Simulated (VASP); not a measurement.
# H5CF in VASP: single point with PBE

Aim: the single point of H5CF with PBE.

Everything below comes from runs of VASP 6.6.1. Logs are shortened: lines on timing, memory, paths and dates and some standing lists are left out, and cuts for length are marked.

### 1 The cell of the first run

The cell holds a disordered packing, 28 atoms: a = 7.294 Å, b = 7.294 Å, c = 7.294 Å, α = 90.00°, β = 90.00°, γ = 90.00°.

### 2 Single point, PBE

INCAR

```
SYSTEM = H5CF
PREC     = Accurate       ! precision mode
ENCUT    = 1010           ! plane-wave cutoff, eV
EDIFF    = 1E-6           ! SCF threshold, eV
ISMEAR   = -1             ! smearing method
SIGMA    = 0.02           ! smearing width, eV
LREAL    = Auto         
LASPH    = .TRUE.         ! aspherical terms in the spheres
NELM     = 120            ! most SCF steps
ALGO     = Normal         ! electronic algorithm
ISIF     = 2              ! what is computed and relaxed
LWAVE    = .FALSE.        ! write WAVECAR
LCHARG   = .FALSE.        ! write CHGCAR
GGA      = PE             ! functional
NBANDS   = 52             ! bands
GGA_COMPAT= .FALSE.
```

KPOINTS

```
Automatic mesh
0
G
  1 1 1
  0 0 0
```

POSCAR

```
H5CF
1.0
    7.2936330000      0.0000000000      0.0000000000
    0.0000000000      7.2936330000      0.0000000000
    0.0000000000      0.0000000000      7.2936330000
F H C
4 20 4
Direct
    0.6522949537      0.4901946670      0.8309027888
    0.3770686022      0.4062310237      0.6193209886
    0.2848923164      0.0152187531      0.7271821875
    0.3549945548      0.7812156164      0.0465611582
    0.6536934337      0.6164828968      0.8257064758
    0.4539575819      0.4489669277      0.7121416721
    0.3475634159      0.1263979145      0.7026539449
    0.3138353685      0.8893236059     -0.0133129813
    0.4796512246      0.1506108136      0.2836994952
    0.5443789124      0.3464391477      0.1761262186
    0.4891115306      0.1413013240      0.0411043440
    0.6872843753      0.1447152606      0.1760850868
    0.8669479257      0.5607630655      0.3792348751
    1.0621181515      0.6063096402      0.2453646900
    1.0188201134      0.7588947785      0.4327335911
    0.8747766717      0.7744014540      0.2424306241
   -0.1036794695      0.3079535260     -0.0115717366
   -0.0046067577      0.2250455980     -0.2096623178
    0.0626436784      0.1440160205      0.0354144498
    0.1265487309      0.3608352655     -0.0653583749
    0.6838704388      1.0790507282      0.7233295122
    0.8422825771      0.9146470627      0.6736560504
    0.5961226730      0.8640961233      0.6702558245
    0.7346818794      0.9026777190      0.8847031377
    0.5493147242      0.1973227882      0.1660626467
    0.9576983103      0.6744923963      0.3270112439
    0.0279696003      0.2560726595     -0.0640832902
    0.7108665873      0.9317990088      0.7420033336
```

Potentials or basis: VASP PAW PBE potentials, release 64 (F_h, H_h, C_h).

The run is started by

```sh
$ cat potpaw_PBE.64/F_h/POTCAR potpaw_PBE.64/H_h/POTCAR potpaw_PBE.64/C_h/POTCAR > POTCAR
$ mpirun -np 1 vasp_gam > vasp.out
```

OUTCAR:

```text
SYSTEM = H5CF
   PREC = Accurate
   ENCUT = 1010
   EDIFF = 1E-6
   ISMEAR = -1
   LREAL = Auto
   LASPH = .TRUE.
   NELM = 120
   ISIF = 2
   GGA = PE

 ion  position               nearest neighbor table
   1  0.652  0.490  0.831-   5 0.92
   2  0.377  0.406  0.619-   6 0.93
   3  0.285  0.015  0.727-   7 0.95
   4  0.355  0.781  0.047-   8 0.95
   5  0.654  0.616  0.826-   1 0.92
   6  0.454  0.449  0.712-   2 0.93
[... 16 lines left out ...]
  23  0.596  0.864  0.670-  28 1.10
  24  0.735  0.903  0.885-  28 1.08
  25  0.549  0.197  0.166-   9 1.05  12 1.08  10 1.09  11 1.09
  26  0.958  0.674  0.327-  15 1.08  14 1.09  13 1.13  16 1.13
  27  0.028  0.256  0.936-  20 1.05  17 1.10  18 1.11  19 1.12
  28  0.711  0.932  0.742-  24 1.08  22 1.09  21 1.10  23 1.10

  LATTYP: Found a simple cubic cell.
 ALAT       =     7.2936330000

  Lattice vectors:

 A1 = (   7.2936330000,   0.0000000000,   0.0000000000)
 A2 = (   0.0000000000,   7.2936330000,   0.0000000000)
 A3 = (   0.0000000000,   0.0000000000,   7.2936330000)

Analysis of symmetry for initial positions (statically):
=====================================================================
 Subroutine PRICEL returns:
 Original cell was already a primitive cell.

 Routine SETGRP: Setting up the symmetry group for a
 simple cubic supercell.

 Subroutine GETGRP returns: Found  1 space group operations
 (whereof  1 operations were pure point group operations)
 out of a pool of 48 trial point group operations.

The static configuration has the point symmetry C_1 .

Analysis of symmetry for dynamics (positions and initial velocities):
=====================================================================
 Subroutine PRICEL returns:
 Original cell was already a primitive cell.

 Routine SETGRP: Setting up the symmetry group for a
 simple cubic supercell.

 Subroutine GETGRP returns: Found  1 space group operations
 (whereof  1 operations were pure point group operations)
 out of a pool of 48 trial point group operations.

The dynamic configuration has the point symmetry C_1 .

 Subroutine INISYM returns: Found  1 space group operations
 (whereof  1 operations are pure point group operations),
 and found     1 'primitive' translations

----------------------------------------------------------------------------------------

                                     Primitive cell

  volume of cell :     388.0000

  direct lattice vectors                    reciprocal lattice vectors
     7.293633000  0.000000000  0.000000000     0.137105884  0.000000000  0.000000000
     0.000000000  7.293633000  0.000000000     0.000000000  0.137105884  0.000000000
     0.000000000  0.000000000  7.293633000     0.000000000  0.000000000  0.137105884

  length of vectors
     7.293633000  7.293633000  7.293633000     0.137105884  0.137105884  0.137105884

  position of ions in fractional coordinates (direct lattice)
     0.652294954  0.490194667  0.830902789
     0.377068602  0.406231024  0.619320989
     0.284892316  0.015218753  0.727182187
     0.354994555  0.781215616  0.046561158
     0.653693434  0.616482897  0.825706476
     0.453957582  0.448966928  0.712141672
[... 20 lines left out ...]
     0.027969600  0.256072659  0.935916710
     0.710866587  0.931799009  0.742003334

  ion indices of the primitive-cell ions
   primitive index   ion index
                 1           1
                 2           2
                 3           3
                 4           4
                 5           5
                 6           6
[... 20 lines left out ...]
                27          27
                28          28

----------------------------------------------------------------------------------------

 KPOINTS: Automatic mesh

Automatic generation of k-mesh.
 Grid dimensions read from file:
 generate k-points for:    1    1    1

 Generating k-lattice:

  Cartesian coordinates                     Fractional coordinates (reciprocal lattice)
     0.137105884  0.000000000  0.000000000     1.000000000  0.000000000  0.000000000
     0.000000000  0.137105884  0.000000000     0.000000000  1.000000000  0.000000000
     0.000000000  0.000000000  0.137105884     0.000000000  0.000000000  1.000000000

  Length of vectors
     0.137105884  0.137105884  0.137105884

  Shift w.r.t. Gamma in fractional coordinates (k-lattice)
     0.000000000  0.000000000  0.000000000

 Subroutine IBZKPT returns following result:
 ===========================================

 Found      1 irreducible k-points:

 Following reciprocal coordinates:
            Coordinates               Weight
  0.000000  0.000000  0.000000      1.000000
   k-points           NKPTS =      1   k-points in BZ     NKDIM =      1   number of bands    NBANDS=     52
   number of dos      NEDOS =    301   number of ions     NIONS =     28
   total plane-waves  NPLWV = 512000
   dimension x,y,z NGX =    80 NGY =   80 NGZ =   80
   dimension x,y,z NGXF=   160 NGYF=  160 NGZF=  160
   ions per type =               4  20   4
   NGX,Y,Z   is equivalent  to a cutoff of  18.23, 18.23, 18.23 a.u.
   NGXF,Y,Z  is equivalent  to a cutoff of  36.47, 36.47, 36.47 a.u.
 SYSTEM =  H5CF
   PREC   = accura    normal or accurate (medium, high low for compatibility)
   ISTART =      0    job   : 0-new  1-cont  2-samecut
   ICHARG =      2    charge: 1-file 2-atom 10-const
   ISPIN  =      1    spin polarized calculation?
   LNONCOLLINEAR =      F non collinear calculations
   LSORBIT =      F    spin-orbit coupling
   LASPH  =      T    aspherical Exc in radial PAW
   ENCUT  = 1010.0 eV  74.23 Ry    8.62 a.u.  18.90 18.90 18.90*2*pi/ulx,y,z
   NELM   =    120;   NELMIN=  2; NELMDL= -5     # of ELM steps
   EDIFF  = 0.1E-05   stopping-criterion for ELM
   LREAL  =      T    real-space projection
   EDIFFG = 0.1E-04   stopping-criterion for IOM
   NSW    =      0    number of steps for IOM
   IBRION =     -1    ionic relax: 0-MD 1-quasi-New 2-CG
   NFREE  =      0    steps in history (QN), initial steepest desc. (CG)
   ISIF   =      2    stress and relaxation
   ISYM   =      2    0-nonsym 1-usesym 2-fastsym
   POTIM  = 0.5000    time-step for ionic-motion
   TEBEG  =    0.0;   TEEND  =   0.0 temperature during run
   PSTRESS=    0.0 pullay stress
   NELECT =      64.0000    total number of electrons
   NUPDOWN=      -1.0000    fix difference up-down
   EMIN   =  10.00;   EMAX   =-10.00  energy-range for DOS
   EFERMI =   0.00;   METHOD = LEGACY
   ISMEAR =    -1;   SIGMA  =   0.02  broadening in eV -4-tet -1-fermi 0-gaus
   EFERMI_NEDOS =   21; number of points for ismear=-14 and -15
   IALGO  =     38    algorithm
   IMIX   =      4    mixing-type and parameters
     AMIX     =   0.40;   BMIX     =  1.00
     AMIX_MAG =   1.60;   BMIX_MAG =  1.00
  volume/ion in A,a.u.               =      13.86        93.51
  Fermi-wavevector in a.u.,A,eV,Ry     =   0.897823  1.696640 10.967477  0.806087
  Thomas-Fermi vector in A             =   2.020456
   LORBIT       =      0    0 simple, 1 ext, 2 COOP (PROOUT), +10 PAW based schemes
   GGA     = PE    functional components
   LHFCALC =     F    Hartree Fock is set to
   AEXX    =    0.0000 exact exchange contribution
   IVDW    =     0    specifies the selected vdW correction
   LEPSILON=     F    determine dielectric tensor
   LRPA    =     F    only Hartree local field effects (RPA)
 non-spin polarized calculation
  energy-cutoff  :     1010.00
  volume of cell :      388.00
 maximum number of plane-waves:     14177
 NGX is ok and might be reduce to    80
   NGX = 37   NGY = 37   NGZ = 37

 number of electron      63.9999999 magnetization

 Free energy of the ion-electron system (eV)
  ---------------------------------------------------
  ext. energy  EPLUGINS =         0.00000000
  ---------------------------------------------------
  free energy    TOTEN  =      -128.33718157 eV

  energy without entropy =     -128.33718157  energy(sigma->0) =     -128.33718157

 E-fermi :  -5.5999     XC(G=0):  -5.5636

 val. band max:       -6.1620215893   @ k =   0.0000   0.0000   0.0000
 cond. band min:       0.2894995873   @ k =   0.0000   0.0000   0.0000
 fundamental gap:      6.4515211766
 Fermi energy:        -5.5998783000

 k-point     1 :       0.0000    0.0000    0.0000
  band No.  band energies     occupation
      1     -28.8860      2.00000
      2     -27.9248      2.00000
      3     -27.7669      2.00000
      4     -27.3663      2.00000
      5     -15.3640      2.00000
      6     -14.9251      2.00000
[... 36 lines left out ...]
     43       4.5653      0.00000
     44       4.7784      0.00000
 [bands above 44 left out]

------------------------ aborting loop because EDIFF is reached ----------------------------------------

  FORCE on cell =-STRESS in cart. coord.  units (eV):
  Direction    XX          YY          ZZ          XY          YZ          ZX
  --------------------------------------------------------------------------------------
  -------------------------------------------------------------------------------------
  Total        2.6540979      0.4719711      0.9582067      1.1441720      2.0349349     -1.5298126
  in kB       10.9596278      1.9489213      3.9567449      4.7246559      8.4029036     -6.3170906
  external PRESSURE =       5.6217647 kB  Pullay stress =       0.0000000 kB

 VOLUME and BASIS-vectors are now :
 -----------------------------------------------------------------------------
  energy-cutoff  :     1010.00
  volume of cell :      388.00
      direct lattice vectors                 reciprocal lattice vectors
     7.293633000  0.000000000  0.000000000     0.137105884  0.000000000  0.000000000
     0.000000000  7.293633000  0.000000000     0.000000000  0.137105884  0.000000000
     0.000000000  0.000000000  7.293633000     0.000000000  0.000000000  0.137105884

 POSITION                                       TOTAL-FORCE (eV/Angst)
 -----------------------------------------------------------------------------------
      4.75760      3.57530      6.06030        -0.243777     -0.838051     -0.026307
      2.75020      2.96290      4.51710        -0.623630     -0.578922     -0.466214
      2.07790      0.11100      5.30380         0.325303      0.211659     -0.006356
      2.58920      5.69790      0.33960        -0.173833      0.470078     -0.276262
      4.76780      4.49640      6.02240         0.144891      1.183950      0.055967
      3.31100      3.27460      5.19410         0.682866      0.209726      0.502022
[... 20 lines left out ...]
      0.20400      1.86770      6.82623        -1.986413     -0.991120      0.230497
      5.18480      6.79620      5.41190         0.127099      0.842441     -1.095594
 -----------------------------------------------------------------------------------
    total drift:                               -0.005773     -0.001854     -0.001286

  FREE ENERGIE OF THE ION-ELECTRON SYSTEM (eV)
  ---------------------------------------------------
  free  energy   TOTEN  =      -128.3371815677 eV

  energy  without entropy=     -128.3371815677  energy(sigma->0) =     -128.33718157
```

It took 61 s on 1 thread of AMD EPYC 9R45 (Zen 5), shared host; peak memory 0.92 GiB.

What came out:

| Property | Result |
| --- | --- |
| Free energy | -128.3372 eV |
| Pressure | 0.6 GPa |
| Largest force | 2.232 eV/Å |

Forces on the atoms (eV/Å):
```
F   -0.244 -0.838 -0.026
F   -0.624 -0.579 -0.466
F    0.325  0.212 -0.006
F   -0.174  0.470 -0.276
H    0.145  1.184  0.056
H    0.683  0.210  0.502
H   -0.365 -0.098 -0.065
H    0.182 -0.525  0.069
H   -0.967 -0.756  1.087
H    0.176  0.138 -0.434
H   -0.191  0.241 -0.044
H    0.618  0.065 -0.019
H    0.405  0.959 -0.005
H    0.279  0.211 -0.251
H    0.250 -0.184  0.542
H    0.410 -0.873  0.259
H    0.265  0.353  0.075
H    0.448 -0.654  0.635
H    0.127  0.228 -1.083
H    1.157  1.193  0.274
H   -0.076 -0.037  0.381
H    0.087 -0.443 -0.370
H    0.355 -0.328  0.359
H   -0.399 -0.217  0.667
C    0.330  0.333 -0.441
C   -1.345 -0.116 -0.551
C   -1.986 -0.991  0.230
C    0.127  0.842 -1.096
```

Stress tensor (GPa, compression positive):
```
 1.10  0.47 -0.63
 0.47  0.19  0.84
-0.63  0.84  0.40
```

Levels at points of the mesh, in eV from the Fermi level:
| k point | band 30 | band 31 | band 32 | band 33 | band 34 | band 35 |
| --- | --- | --- | --- | --- | --- | --- |
| (0.00, 0.00, 0.00) | -1.14 | -0.94 | -0.56 | 5.89 | 7.87 | 8.19 |

Caveat: the k points lie up to 0.86 Å⁻¹ apart, too coarse for converged energies, forces and pressures; the atoms stand as in a frame of molecular dynamics.
